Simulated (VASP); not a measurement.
# Al (Fm-3m) in VASP: notebook

The runs below take Al through single point, with PBE.

Program: VASP 6.6.1. These are calculated values, not measurements. Logs are shortened: lines on timing, memory, paths and dates and some standing lists are left out, and cuts for length are marked.

## (1) The cell of the first run

The structure is cubic, space group Fm-3m (No. 225). Conventional cell: a = 3.915 Å, b = 3.915 Å, c = 3.915 Å, α = 90.00°, β = 90.00°, γ = 90.00°. Within 3.6 Å of Al (site symmetry m-3m) lie 12 Al at 2.77 Å.

## (2) Single point, PBE (15.00 Å³/atom)

File INCAR:

```
SYSTEM = Al
ALGO = Normal
EDIFF = 1E-6
ENCUT = 500
GGA = PE
GGA_COMPAT = .FALSE.
ISIF = 2
ISMEAR = 0
LASPH = .TRUE.
LCHARG = .FALSE.
LREAL = .FALSE.
LWAVE = .FALSE.
NBANDS = 8
NELM = 120
PREC = Accurate
SIGMA = 0.1
```

File KPOINTS:

```
k-points
0
G
  24 24 24
  0 0 0
```

File POSCAR:

```
Al
1.0
    0.0000000000      1.9574343925      1.9574343925
    1.9574343925      0.0000000000      1.9574343925
    1.9574343925      1.9574343925      0.0000000000
Al
1
Direct
    0.0000000000      0.0000000000      0.0000000000
```

Potentials or basis: VASP PAW PBE potentials, release 64 (Al).

Command:

```sh
cat potpaw_PBE.64/Al/POTCAR > POTCAR
mpirun -np 1 vasp_std > vasp.out
```

OUTCAR:

```text
SYSTEM = Al
   EDIFF = 1E-6
   ENCUT = 500
   GGA = PE
   ISIF = 2
   ISMEAR = 0
   LASPH = .TRUE.
   LREAL = .FALSE.
   NELM = 120
   PREC = Accurate

 ion  position               nearest neighbor table
   1  0.000  0.000  0.000-

  LATTYP: Found a face centered cubic cell.
 ALAT       =     3.9148687850

  Lattice vectors:

 A1 = (   0.0000000000,   1.9574343925,   1.9574343925)
 A2 = (   1.9574343925,   0.0000000000,   1.9574343925)
 A3 = (   1.9574343925,   1.9574343925,   0.0000000000)

Analysis of symmetry for initial positions (statically):
=====================================================================
 Subroutine PRICEL returns:
 Original cell was already a primitive cell.

 Routine SETGRP: Setting up the symmetry group for a
 face centered cubic supercell.

 Subroutine GETGRP returns: Found 48 space group operations
 (whereof 48 operations were pure point group operations)
 out of a pool of 48 trial point group operations.

The static configuration has the point symmetry O_h .

Analysis of symmetry for dynamics (positions and initial velocities):
=====================================================================
 Subroutine PRICEL returns:
 Original cell was already a primitive cell.

 Routine SETGRP: Setting up the symmetry group for a
 face centered cubic supercell.

 Subroutine GETGRP returns: Found 48 space group operations
 (whereof 48 operations were pure point group operations)
 out of a pool of 48 trial point group operations.

The dynamic configuration has the point symmetry O_h .

 Subroutine INISYM returns: Found 48 space group operations
 (whereof 48 operations are pure point group operations),
 and found     1 'primitive' translations

----------------------------------------------------------------------------------------

                                     Primitive cell

  volume of cell :      15.0000

  direct lattice vectors                    reciprocal lattice vectors
     0.000000000  1.957434392  1.957434392    -0.255436403  0.255436403  0.255436403
     1.957434392  0.000000000  1.957434392     0.255436403 -0.255436403  0.255436403
     1.957434392  1.957434392  0.000000000     0.255436403  0.255436403 -0.255436403

  length of vectors
     2.768230265  2.768230265  2.768230265     0.442428828  0.442428828  0.442428828

[... 77 lines left out ...]
   NELM   =    120;   NELMIN=  2; NELMDL= -5     # of ELM steps
   EDIFF  = 0.1E-05   stopping-criterion for ELM
   LREAL  =      F    real-space projection
   EDIFFG = 0.1E-04   stopping-criterion for IOM
   NSW    =      0    number of steps for IOM
   IBRION =     -1    ionic relax: 0-MD 1-quasi-New 2-CG
   NFREE  =      0    steps in history (QN), initial steepest desc. (CG)
   ISIF   =      2    stress and relaxation
   ISYM   =      2    0-nonsym 1-usesym 2-fastsym
   POTIM  = 0.5000    time-step for ionic-motion
   TEBEG  =    0.0;   TEEND  =   0.0 temperature during run
   PSTRESS=    0.0 pullay stress
   NELECT =       3.0000    total number of electrons
   NUPDOWN=      -1.0000    fix difference up-down
   EMIN   =  10.00;   EMAX   =-10.00  energy-range for DOS
   EFERMI =   0.00;   METHOD = LEGACY
   ISMEAR =     0;   SIGMA  =   0.10  broadening in eV -4-tet -1-fermi 0-gaus
   EFERMI_NEDOS =   21; number of points for ismear=-14 and -15
   IALGO  =     38    algorithm
   IMIX   =      4    mixing-type and parameters
     AMIX     =   0.40;   BMIX     =  1.00
     AMIX_MAG =   1.60;   BMIX_MAG =  1.00
  volume/ion in A,a.u.               =      15.00       101.23
  Fermi-wavevector in a.u.,A,eV,Ry     =   0.957381  1.809187 12.470800  0.916578
  Thomas-Fermi vector in A             =   2.086394
   LORBIT       =      0    0 simple, 1 ext, 2 COOP (PROOUT), +10 PAW based schemes
   GGA     = PE    functional components
   LHFCALC =     F    Hartree Fock is set to
   AEXX    =    0.0000 exact exchange contribution
   IVDW    =     0    specifies the selected vdW correction
   LEPSILON=     F    determine dielectric tensor
   LRPA    =     F    only Hartree local field effects (RPA)
 non-spin polarized calculation
 Gauss-broadening in eV      SIGMA  =   0.10
  energy-cutoff  :      500.00
  volume of cell :       15.00
 maximum number of plane-waves:       392
   NGX =  9   NGY =  9   NGZ =  9

 number of electron       3.0000000 magnetization

 Free energy of the ion-electron system (eV)
  ---------------------------------------------------
  ext. energy  EPLUGINS =         0.00000000
  ---------------------------------------------------
  free energy    TOTEN  =        -3.70762831 eV

  energy without entropy =       -3.70584917  energy(sigma->0) =       -3.70673874

 E-fermi :   9.0539     XC(G=0): -10.5466

 val. band max:        9.0478619729   @ k =  -0.2500   0.2917   0.1250
 cond. band min:       9.0881088980   @ k =  -0.3750   0.4167   0.0417
 fundamental gap:      0.0402469251
 Fermi energy:         9.0538908392

 k-point     1 :       0.0000    0.0000    0.0000
  band No.  band energies     occupation
      1      -2.7785      2.00000
      2      22.1928      0.00000
      3      22.1928      0.00000
      4      22.1928      0.00000
      5      24.4370      0.00000
      6      24.4370      0.00000
      7      24.4370      0.00000
      8      26.2053      0.00000
[... 243 lines left out ...]
 k-point    24 :       0.4583    0.0417    0.0000
  band No.  band energies     occupation
      1       2.8563      2.00000
      2       5.9520      2.00000
      3      19.9358      0.00000
      4      20.3741      0.00000
      5      21.3622      0.00000
      6      22.7315      0.00000
      7      25.2268      0.00000
      8      26.2960      0.00000

 [... further k-points ...]

------------------------ aborting loop because EDIFF is reached ----------------------------------------

  FORCE on cell =-STRESS in cart. coord.  units (eV):
  Direction    XX          YY          ZZ          XY          YZ          ZX
  --------------------------------------------------------------------------------------
  -------------------------------------------------------------------------------------
  Total        0.8388125      0.8388125      0.8388125     -0.0000000     -0.0000000      0.0000000
  in kB       89.5950083     89.5950083     89.5950083     -0.0000000     -0.0000000      0.0000000
  external PRESSURE =      89.5950083 kB  Pullay stress =       0.0000000 kB

 VOLUME and BASIS-vectors are now :
 -----------------------------------------------------------------------------
  energy-cutoff  :      500.00
  volume of cell :       15.00
      direct lattice vectors                 reciprocal lattice vectors
     0.000000000  1.957434392  1.957434392    -0.255436403  0.255436403  0.255436403
     1.957434392  0.000000000  1.957434392     0.255436403 -0.255436403  0.255436403
     1.957434392  1.957434392  0.000000000     0.255436403  0.255436403 -0.255436403

 POSITION                                       TOTAL-FORCE (eV/Angst)
 -----------------------------------------------------------------------------------
      0.00000      0.00000      0.00000         0.000000      0.000000     -0.000000
 -----------------------------------------------------------------------------------
    total drift:                                0.000000      0.000000     -0.000000

  FREE ENERGIE OF THE ION-ELECTRON SYSTEM (eV)
  ---------------------------------------------------
  free  energy   TOTEN  =        -3.7076283093 eV

  energy  without entropy=       -3.7058491651  energy(sigma->0) =       -3.70673874
```

OSZICAR:

```text
N       E                     dE             d eps       ncg     rms          rms(c)
DAV:   1    -0.223674357535E+01   -0.22367E+01   -0.86525E+02  6632   0.197E+02
DAV:   2    -0.372584246749E+01   -0.14891E+01   -0.14478E+01  9208   0.195E+01
DAV:   3    -0.373235989983E+01   -0.65174E-02   -0.65158E-02  8632   0.145E+00
DAV:   4    -0.373237672722E+01   -0.16827E-04   -0.16827E-04 10168   0.631E-02
DAV:   5    -0.373237677073E+01   -0.43512E-07   -0.43274E-07  8664   0.189E-03    0.148E+00
DAV:   6    -0.371804907107E+01    0.14328E-01   -0.12237E-03  8832   0.168E-01    0.861E-01
DAV:   7    -0.370763366627E+01    0.10415E-01   -0.37754E-03  8704   0.274E-01    0.167E-01
DAV:   8    -0.370763018568E+01    0.34806E-05   -0.12239E-05  9664   0.247E-02    0.269E-02
DAV:   9    -0.370762842975E+01    0.17559E-05   -0.67076E-07  9336   0.395E-03    0.573E-04
DAV:  10    -0.370762830934E+01    0.12041E-06   -0.26318E-09  6216   0.393E-04
   1 F= -.37076283E+01 E0= -.37067387E+01  d E =-.177914E-02
```

stdout:

```text
POSCAR found type information on POSCAR Al
 POSCAR found :  1 types and       1 ions
 scaLAPACK will be used
 LDA part: xc-table for (Slater+PW92), standard interpolation
 POSCAR, INCAR and KPOINTS ok, starting setup
 FFT: planning ... GRIDC
 FFT: planning ... GRID_SOFT
 FFT: planning ... GRID
 WAVECAR not read
 entering main loop
```

Wall time 36 s (1 thread of Intel Xeon 8481C, shared host); peak memory 0.15 GiB.

What came out:

| Quantity | Value |
| --- | --- |
| Free energy | -3.7076 eV |
| Pressure | 9.0 GPa |
| Band gap on the k mesh | zero (an odd number of electrons rules out a gap without spin polarisation) |

Caveat: the cell stands under pressure.

## (3) Single point, PBE (15.49 Å³/atom)

This run uses another cell than the first one, of 15.49 Å³/atom.

File INCAR:

```
ALGO = Normal
EDIFF = 1E-6
ENCUT = 500
GGA = PE
GGA_COMPAT = False
ISIF = 2
ISMEAR = 0
LASPH = True
LCHARG = False
LREAL = False
LWAVE = False
NBANDS = 8
NELM = 120
PREC = Accurate
SIGMA = 0.1
```

File KPOINTS:

```
k-points
0
Gamma
  24 24 24
```

File POSCAR:

```
Al
1.0
    0.0000000000      1.9787125203      1.9787125203
    1.9787125203      0.0000000000      1.9787125203
    1.9787125203      1.9787125203      0.0000000000
Al
1
Direct
    0.0000000000      0.0000000000      0.0000000000
```

Potentials or basis: VASP PAW PBE potentials, release 64 (Al).

Command:

```sh
cat potpaw_PBE.64/Al/POTCAR > POTCAR
mpirun -np 1 vasp_std > vasp.out
```

OUTCAR:

```text
EDIFF = 1E-6
   ENCUT = 500
   GGA = PE
   ISIF = 2
   ISMEAR = 0
   LASPH = True
   LREAL = False
   NELM = 120
   PREC = Accurate

 ion  position               nearest neighbor table
   1  0.000  0.000  0.000-

  LATTYP: Found a face centered cubic cell.
 ALAT       =     3.9574250406

  Lattice vectors:

 A1 = (   0.0000000000,   1.9787125203,   1.9787125203)
 A2 = (   1.9787125203,   0.0000000000,   1.9787125203)
 A3 = (   1.9787125203,   1.9787125203,   0.0000000000)

[... 441 lines left out ...]
      8      25.5285      0.00000

 [... further k-points ...]

------------------------ aborting loop because EDIFF is reached ----------------------------------------

  FORCE on cell =-STRESS in cart. coord.  units (eV):
  Direction    XX          YY          ZZ          XY          YZ          ZX
  --------------------------------------------------------------------------------------
  -------------------------------------------------------------------------------------
  Total        0.5249001      0.5249001      0.5249001     -0.0000000      0.0000000      0.0000000
  in kB       54.2761603     54.2761603     54.2761603     -0.0000000      0.0000000      0.0000000
  external PRESSURE =      54.2761603 kB  Pullay stress =       0.0000000 kB

 VOLUME and BASIS-vectors are now :
 -----------------------------------------------------------------------------
  energy-cutoff  :      500.00
  volume of cell :       15.49
      direct lattice vectors                 reciprocal lattice vectors
     0.000000000  1.978712520  1.978712520    -0.252689562  0.252689562  0.252689562
     1.978712520  0.000000000  1.978712520     0.252689562 -0.252689562  0.252689562
     1.978712520  1.978712520  0.000000000     0.252689562  0.252689562 -0.252689562

 POSITION                                       TOTAL-FORCE (eV/Angst)
 -----------------------------------------------------------------------------------
      0.00000      0.00000      0.00000         0.000000      0.000000     -0.000000
 -----------------------------------------------------------------------------------
    total drift:                                0.000000      0.000000     -0.000000

  FREE ENERGIE OF THE ION-ELECTRON SYSTEM (eV)
  ---------------------------------------------------
  free  energy   TOTEN  =        -3.7296936006 eV

  energy  without entropy=       -3.7276206764  energy(sigma->0) =       -3.72865714
```

OSZICAR:

```text
N       E                     dE             d eps       ncg     rms          rms(c)
DAV:   1    -0.229398591373E+01   -0.22940E+01   -0.84388E+02  6672   0.197E+02
DAV:   2    -0.374610912460E+01   -0.14521E+01   -0.14013E+01  9200   0.188E+01
DAV:   3    -0.375358987198E+01   -0.74807E-02   -0.74771E-02  8528   0.151E+00
DAV:   4    -0.375360947548E+01   -0.19604E-04   -0.19603E-04 10392   0.674E-02
DAV:   5    -0.375360951004E+01   -0.34563E-07   -0.35366E-07  8664   0.170E-03    0.142E+00
DAV:   6    -0.373977592885E+01    0.13834E-01   -0.13717E-03  8896   0.177E-01    0.824E-01
DAV:   7    -0.372969931074E+01    0.10077E-01   -0.41812E-03  8696   0.289E-01    0.159E-01
DAV:   8    -0.372969557641E+01    0.37343E-05   -0.12404E-05  9480   0.250E-02    0.182E-02
DAV:   9    -0.372969382412E+01    0.17523E-05   -0.74722E-07  9512   0.403E-03    0.590E-04
DAV:  10    -0.372969360064E+01    0.22348E-06   -0.27682E-09  5992   0.394E-04
   1 F= -.37296936E+01 E0= -.37286571E+01  d E =-.207292E-02
```

stdout:

```text
POSCAR found type information on POSCAR Al
 POSCAR found :  1 types and       1 ions
 scaLAPACK will be used
 LDA part: xc-table for (Slater+PW92), standard interpolation
 POSCAR, INCAR and KPOINTS ok, starting setup
 FFT: planning ... GRIDC
 FFT: planning ... GRID_SOFT
 FFT: planning ... GRID
 WAVECAR not read
 entering main loop
```

Wall time 26 s (1 thread of Intel Xeon 8481C, shared host); peak memory 0.15 GiB.

Results:

* Free energy: -3.7297 eV
* Pressure: 5.4 GPa
* Band gap on the k mesh: zero (an odd number of electrons rules out a gap without spin polarisation)

Caveat: the cell stands under pressure.

The gap in the log of VASP goes by the Fermi energy; the results here count the filled bands.